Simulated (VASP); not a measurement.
## In2SbAs: relaxation of cell and atoms with PBE

Crystal: In2SbAs.

```xyz
4
Lattice="4.2027 0.0000 0.0000 0.0000 4.2027 0.0000 0.0000 0.0000 5.9436" Properties=species:S:1:pos:R:3 pbc="T T T"
In    2.1014    0.0000    4.4577
In    0.0000    2.1014    1.4859
Sb    0.0000    0.0000    2.9718
As    2.1014    2.1014    0.0000
```

| Item | Value |
| --- | --- |
| Program | VASP 6.6.1 |
| Task | relaxation of cell and atoms |
| Functional | PBE |
| Potentials or basis | VASP PAW PBE potentials, release 64 (In_d, Sb, As) |
| Cutoff | 500 eV |
| k mesh | 4 × 4 × 4 |
| Occupations | gaussian, width 0.1 eV |
| Spin | no spin polarisation |
| Dipole correction | no |
| Further INCAR settings | ALGO = Normal; EDIFF = 1e-07; IBRION = 2; EDIFFG = -0.04; NSW = 90; ISIF = 3 |

| Property | Result |
| --- | --- |
| Relaxed volume | 33.14 Å³/atom |
| Relaxed cell | a = 4.563 Å, b = 4.563 Å, c = 6.366 Å, α = 90.00°, β = 90.00°, γ = 90.00° |
| Space group after relaxing (to 0.1 Å) | P-4m2 (No. 115) |
| Energy gained by relaxing | 333.8 meV/atom |
| Ionic steps | 6 |
| Pressure after relaxing | 0.0 GPa |
| Largest force after relaxing | 0.010 eV/Å |
| Band gap on the k mesh | zero (filled and empty bands touch) |

Forces in eV/Å, atoms in the order of the input:
```
In   0.000  0.000 -0.010
In   0.000  0.000  0.010
Sb   0.000  0.000  0.000
As   0.000  0.000  0.000
```

Stress tensor (GPa, compression positive):
```
 0.00  0.00  0.00
 0.00  0.00  0.00
 0.00  0.00 -0.13
```

Step by step:
```csv
step,energy change (eV),largest force (eV/Å),pressure (GPa),volume (Å³)
1,0.0000,1.7127,17.33,104.98
2,-0.9850,0.0587,-4.40,154.29
3,-1.3127,0.4333,-0.19,133.39
4,-1.3125,0.4174,-0.38,134.01
5,-1.3273,0.2432,-0.26,133.42
6,-1.3353,0.0104,-0.04,132.56
```

Final structure:
```xyz
4
Lattice="4.5630 0.0000 0.0000 0.0000 4.5630 0.0000 0.0000 0.0000 6.3665" Properties=species:S:1:pos:R:3 pbc="T T T"
In    2.2815    4.5630    4.8820
In    0.0000    2.2815    1.4845
Sb    0.0000    4.5630    3.1832
As    2.2815    2.2815    6.3665
```

Levels at points of the mesh, in eV from the Fermi level:
| k point | band 15 | band 16 | band 17 | band 18 | band 19 | band 20 | band 21 | band 22 |
| --- | --- | --- | --- | --- | --- | --- | --- | --- |
| (0.00, 0.00, 0.00) | -2.21 | -0.77 | -0.03 | -0.03 | -0.03 | 1.50 | 1.57 | 3.32 |
| (0.50, 0.00, 0.00) | -2.58 | -2.47 | -1.38 | -0.70 | 1.65 | 2.39 | 4.18 | 4.28 |
| (0.50, 0.50, 0.00) | -2.20 | -2.09 | -2.09 | -1.97 | 1.37 | 1.63 | 1.63 | 1.63 |
| (0.00, 0.00, 0.50) | -1.69 | -1.69 | -1.03 | -1.03 | 1.55 | 1.83 | 2.25 | 2.80 |
| (0.50, 0.00, 0.50) | -1.35 | -0.92 | -0.91 | -0.63 | 0.16 | 0.87 | 3.95 | 4.05 |
| (0.50, 0.50, 0.50) | -2.66 | -2.66 | -2.56 | -2.56 | 3.48 | 3.48 | 3.95 | 4.31 |

Wall time 7 min on 1 thread of Intel(R) Xeon(R) Processor (Emerald Rapids), on a shared host, peak memory 0.25 GiB.

Caveat: the k points lie up to 0.34 Å⁻¹ apart in the final cell; the volume moved by over 15 % at a fixed basis, so the end points are rough; semilocal functionals underestimate gaps, and a narrow one can read as zero; spin-orbit coupling is left out, which moves the levels of the heavy elements.
